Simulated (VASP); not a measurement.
The system is SrB3.

```
Sr B
1.0
     3.51240    0.00000    0.00000
     0.00000    3.51240    0.00000
     0.00000    0.00000    3.51240
Sr B
1 3
Direct
  0.00000 0.00000 0.00000
  0.00000 0.50000 0.50000
  0.50000 0.00000 0.50000
  0.50000 0.50000 0.00000
```

The cell was built from a structure type or drawn by symmetry, and may not be a known phase.

```yaml
Program: VASP 6.6.1
Task: relaxation of cell and atoms
Functional: PBE
Potentials_or_basis: VASP PAW PBE potentials, release 64 (Sr_sv, B)
Cutoff: 500 eV
k_mesh: 6 × 6 × 6
Occupations: gaussian, width 0.1 eV
Spin: no spin polarisation
```

At the start: pressure 32.1 GPa; volume 10.83 Å³/atom.

Q: How do energy, volume and symmetry change on relaxing?

A: Over 3 steps the energy falls by 275.9 meV/atom and the volume is 14.21 Å³/atom (+31.2 %); space group Pm-3m (No. 221, to 0.1 Å) before and after.

Step by step:
```tsv
step	energy change (eV)	largest force (eV/Å)	pressure (GPa)	volume (Å³)
1	0.0000	0.0000	32.11	43.33
2	-1.0951	0.0000	-1.66	58.42
3	-1.1035	0.0000	0.02	56.83
```

Final structure:
```
CELL_PARAMETERS angstrom
3.84478 0.00000 0.00000
0.00000 3.84478 0.00000
0.00000 0.00000 3.84478
ATOMIC_POSITIONS crystal
Sr 0.00000 0.00000 0.00000
B 0.00000 0.50000 0.50000
B 0.50000 0.00000 0.50000
B 0.50000 0.50000 0.00000
```

Caveat: the volume moved by over 15 % at a fixed basis, so the end points are rough.

The PBE cell relaxation behind this (4 atoms in its input) took 21 s of wall time on one MPI rank of AMD EPYC 9R14 (Zen 4). Command: `mpirun -np 1 vasp_std > vasp.out`. The host was shared with other jobs, which can slow a run.
